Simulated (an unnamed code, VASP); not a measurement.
**CO2 in VASP and in the unnamed code**

File INCAR:

```
SYSTEM = CO2
  PREC = Accurate
  ENCUT = 520
  EDIFF = 1E-6
  ISMEAR = 0
  SIGMA = 0.05
  LREAL = .False.
  LASPH = .True.
  NELM = 60
  ALGO = Normal
  ISIF = 2
  LWAVE = .False.
  LCHARG = .False.
  GGA = PE
  NBANDS = 44
```

KPOINTS

```
regular mesh
0
Gamma
  4 4 4
  0 0 0
```

The input POSCAR:

```
CO2
1.0
    6.0702929783      0.0000000000      0.0000000000
    0.0000000000      6.0702929783      0.0000000000
    0.0000000000      0.0000000000      5.6465865284
C O
4 8
Direct
    0.0000000000      0.0000000000      0.0000000000
    0.5000000000      0.0000000000      0.5000000000
    0.5000000000      0.5000000000      0.0000000000
    0.0000000000      0.5000000000      0.5000000000
    0.1114834447      0.1114834447      0.1114834447
    0.3885165553      0.8885165553      0.6114834447
    0.6114834447      0.3885165553      0.8885165553
    0.8885165553      0.6114834447      0.3885165553
    0.8885165553      0.8885165553      0.8885165553
    0.6114834447      0.1114834447      0.3885165553
    0.3885165553      0.6114834447      0.1114834447
    0.1114834447      0.3885165553      0.6114834447
```

Input for the unnamed code:

```yaml
crystal:
  lattice:
    - [6.0702929783, 0.0, 0.0]
    - [0.0, 6.0702929783, 0.0]
    - [0.0, 0.0, 5.6465865284]
  atoms:
    - { symbol: C, position: [0.0, 0.0, 0.0] }
    - { symbol: C, position: [0.5, 0.0, 0.5] }
    - { symbol: C, position: [0.5, 0.5, 0.0] }
    - { symbol: C, position: [0.0, 0.5, 0.5] }
    - { symbol: O, position: [0.1114834447, 0.1114834447, 0.1114834447] }
    - { symbol: O, position: [0.3885165553, 0.8885165553, 0.6114834447] }
    - { symbol: O, position: [0.6114834447, 0.3885165553, 0.8885165553] }
    - { symbol: O, position: [0.8885165553, 0.6114834447, 0.3885165553] }
    - { symbol: O, position: [0.8885165553, 0.8885165553, 0.8885165553] }
    - { symbol: O, position: [0.6114834447, 0.1114834447, 0.3885165553] }
    - { symbol: O, position: [0.3885165553, 0.6114834447, 0.1114834447] }
    - { symbol: O, position: [0.1114834447, 0.3885165553, 0.6114834447] }
basis:
  ecutwfc: 520.0
kpoints:
  mp_grid: { grid: [4, 4, 4] }
hamiltonian:
  xc: pbe
scf:
  occupations: { method: gaussian, width: 0.05 }
output:
  forces: true
  stress: true
  eigenvalues: true
```

Alike in both runs: task single point; functional PBE; k mesh 4 × 4 × 4; occupations gaussian, width 0.05 eV; no spin polarisation.

```csv
,VASP,unnamed code
version,VASP 6.6.1,unnamed code
potentials or method,"VASP PAW PBE potentials, release 64 (C, O)","scalar-relativistic, plane waves, PAW"
plane-wave cutoff (eV),520,520
valence electrons in the cell,64,64
```

```csv
,VASP,unnamed code,unnamed code less VASP
gap on the k mesh at the Fermi level (eV),6.78,6.79,+0.013
least direct gap on the mesh (eV),6.78,6.79,+0.013
pressure (GPa),8.0,6.4,-1.53
"traceless stress, the component that is largest in VASP (GPa)",-0.55,-0.39,+0.160
rms of the force components (eV/Å),1.614,1.254,-0.3598
```

Atom by atom the forces differ by 0.360 eV/Å (rms over components).

Noted on VASP's run: the standard files for N, O and F lose accuracy on very short bonds.

Time and hardware:

|  | VASP | unnamed code |
| --- | --- | --- |
| wall time | not given | 3.8 s |
| run on | 1 core | 2 threads |
| processor | Intel Xeon Platinum 8488C (Sapphire Rapids) | Intel Xeon 6975P-C (Granite Rapids) |
| launch command | `mpirun -np 1 vasp_std > vasp.out` | `dft run input.yaml --threads 2 --pin off --max-ram 4096MiB --backend cpu --events-out ev --progress --plain --runs-dir out` |

Each run was timed once on a host shared with other jobs, which can slow it. A time includes anything else that the run computed. The unnamed code was a development build.
